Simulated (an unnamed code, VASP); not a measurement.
One calculation of SnO, two programs

The input INCAR:

```
ALGO = Normal
EDIFF = 1E-7
EDIFFG = -0.005
ENCUT = 600
GGA = PE
IBRION = 2
ISIF = 3
ISMEAR = -1
LASPH = True
LCHARG = False
LREAL = False
LWAVE = False
NELM = 60
NSW = 100
PREC = Accurate
SIGMA = 0.08
```

KPOINTS

```
k-points
0
Gamma
  12 12 12
```

Contents of POSCAR:

```
SnO
1.0
    0.0000000000      2.2784552067      2.2784552067
    2.2784552067      0.0000000000      2.2784552067
    2.2784552067      2.2784552067      0.0000000000
Sn O
1 1
Direct
    0.0000000000      0.0000000000      0.0000000000
    0.2500000000      0.2500000000      0.2500000000
```

Input for the unnamed code:

```yaml
crystal:
  lattice:
    - [0.0, 2.2784552067, 2.2784552067]
    - [2.2784552067, 0.0, 2.2784552067]
    - [2.2784552067, 2.2784552067, 0.0]
  atoms:
    - { symbol: Sn, position: [0.0, 0.0, 0.0] }
    - { symbol: O, position: [0.25, 0.25, 0.25] }
kpoints:
  mp_grid: { grid: [12, 12, 12] }
scf:
  occupations: { method: fermi_dirac, width: 0.08 }
hamiltonian:
  xc: pbe
  pseudopotentials: { kind: paw }
output:
  forces: true
  stress: true
  write_density: true
  write_potential: true
  elf: true
  volumetric_format: npy
relax:
  f_tol: 0.005
  max_steps: 80
  cell: {}
```

Alike in both runs: task relaxation of cell and atoms; functional PBE; k mesh 12 × 12 × 12; occupations fermi-dirac, width 0.08 eV; no spin polarisation.

|  | VASP | unnamed code |
| --- | --- | --- |
| version | VASP 6.6.1 | unnamed code |
| potentials or method | VASP PAW PBE potentials, release 64 (Sn_d, O) | PAW with the unnamed code's default frozen-core files, scalar-relativistic |
| plane-wave cutoff (eV) | 600 | 420 |
| valence electrons in the cell | 20 | 20 |

```tsv
	VASP	unnamed code	unnamed code less VASP
relaxed volume (Å³/atom)	20.09	20.52	+0.427
relaxed cell length with the largest relative difference (Å)	3.845	3.872	+0.0270
```

Noted on VASP's run: the volume moved by over 15 %.

Cost of the runs:

- unnamed code: 18 s of wall time on 1 thread of an AMD EPYC 9B14 (Zen 4), started by `dft run input.yaml --threads 1 --pin off --max-ram 2048MiB --backend cpu --events-out ev --progress --plain --runs-dir out`.

Each time is that of a single run on a host shared with other jobs, which can slow it. The unnamed code's time covers its whole relaxation, of 11 steps. The unnamed code was a development build. These times show the scale of the cost.
